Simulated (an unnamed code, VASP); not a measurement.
**Two plane-wave programs on LiBH3**

```
Li B H
1.0
     3.93182    0.00000    0.04454
     0.00000    2.72530    0.00000
    -1.89493    0.00000    3.48902
Li B H
1 1 3
Direct
  0.02152 0.00000 0.78609
  0.39555 0.50000 0.46808
  0.51634 0.00000 0.61539
  0.39221 0.50000 0.15718
  0.06232 0.50000 0.41723
```

Alike in both runs: functional PBE; k mesh 12 × 14 × 12; occupations gaussian, width 0.1 eV; no spin polarisation.

The unnamed code relaxed the structure, and its values are those at the end. VASP's run is a single point on that final structure, the one shown.

|  | VASP | unnamed code |
| --- | --- | --- |
| version | VASP 6.6.1 | unnamed code |
| potentials or method | VASP PAW PBE potentials, release 64 (Li_sv, B, H) | scalar-relativistic, plane waves, PAW |
| plane-wave cutoff (eV) | 520 | 420 |
| valence electrons in the cell | 9 | 9 |

|  | VASP | unnamed code | unnamed code less VASP |
| --- | --- | --- | --- |
| gap on the k mesh at the Fermi level (eV) | none | none | - |
| rms of the force components (eV/Å) | 0.005 | 0.000 | -0.0049 |

A gap of «none» marks a metal or a gap that the smearing closes. With one functional, cell and mesh, what is left measures potentials, basis and numerics.

Noted on VASP's run: the cutoff is under 1.25 times that of the potentials, so the pressure is a little rough.

Time and hardware:

- unnamed code: 6.8 min of wall time on 1 thread of an AMD EPYC (Zen 3), started by `dft run input.yaml --threads 1 --pin off --max-ram 2560MiB --backend cpu --events-out ev --progress --plain --runs-dir out`.

Each time is that of a single run on a shared host, so it is rough. The unnamed code's time covers its whole relaxation, of 9 steps. The unnamed code was a development build.
